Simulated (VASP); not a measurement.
A run of VASP 6.6.1:

POSCAR

```
S
1.0
    0.0000000000      6.6626542530     12.3322686850
    5.3738956142      0.0000000000     12.3322686850
    5.3738956142      6.6626542530      0.0000000000
S
32
Direct
    0.0775042823      0.2695360200      0.2721293843
    0.3808303134      0.2721293843      0.2695360200
    0.2721293843      0.3808303134      0.0775042823
    0.2695360200      0.0775042823      0.3808303134
    0.1724957177      0.9804639800      0.9778706157
    0.8691696866      0.9778706157      0.9804639800
    0.9778706157      0.8691696866      0.1724957177
    0.9804639800      0.1724957177      0.8691696866
    0.3142250972      0.4436977612      0.3882350155
    0.8538421261      0.3882350155      0.4436977612
    0.3882350155      0.8538421261      0.3142250972
    0.4436977612      0.3142250972      0.8538421261
    0.9357749028      0.8063022388      0.8617649845
    0.3961578739      0.8617649845      0.8063022388
    0.8617649845      0.3961578739      0.9357749028
    0.8063022388      0.9357749028      0.3961578739
    0.5063079311      0.3973533682      0.2926047843
    0.8037339163      0.2926047843      0.3973533682
    0.2926047843      0.8037339163      0.5063079311
    0.3973533682      0.5063079311      0.8037339163
    0.7436920689      0.8526466318      0.9573952157
    0.4462660837      0.9573952157      0.8526466318
    0.9573952157      0.4462660837      0.7436920689
    0.8526466318      0.7436920689      0.4462660837
    0.4472093283      0.5622293021      0.1135705470
    0.8769908226      0.1135705470      0.5622293021
    0.1135705470      0.8769908226      0.4472093283
    0.5622293021      0.4472093283      0.8769908226
    0.8027906717      0.6877706979      0.1364294530
    0.3730091774      0.1364294530      0.6877706979
    0.1364294530      0.3730091774      0.8027906717
    0.6877706979      0.8027906717      0.3730091774
```

The input INCAR.step1:

```
PREC = Accurate
ENCUT = 520
ISMEAR = 0
SIGMA = 0.05
LREAL = Auto
LASPH = T
NELM = 100
NBANDS = 118
GGA = PE
ALGO = Normal
EDIFF = 1E-4
LWAVE = T
LCHARG = F
LUSENCCL = F
```

INCAR.step2

```
PREC = Accurate
ENCUT = 520
EDIFF = 1E-6
ISMEAR = 0
SIGMA = 0.05
LREAL = Auto
LASPH = T
NELM = 100
ALGO = Normal
ISIF = 2
LWAVE = F
LCHARG = F
METAGGA = R2SCAN
LMIXTAU = T
NBANDS = 118
ISTART = 1
LUSENCCL = F
```

The input KPOINTS:

```
regular mesh
0
Gamma
  4 4 4
```

Potentials or basis: VASP PAW PBE potentials, release 64 (S).

The run is started by

```bash
$ cat potpaw_PBE.64/S/POTCAR > POTCAR
$ cp INCAR.step1 INCAR
$ mpirun -np 1 vasp_std > vasp.out
$ cp INCAR.step2 INCAR
$ mpirun -np 1 vasp_std > vasp.out
```

Hardware: 1 × NVIDIA H100 80GB with 1 thread of AMD EPYC 7R13 Processor (Zen 3) (shared host).

Question: How long does it take, and how much memory?

Answer: It took 14 min on 1 × NVIDIA H100 80GB with 1 thread of AMD EPYC 7R13 Processor (Zen 3), with other jobs on the host, peak memory 2.7 GiB. Counts: k points 18.
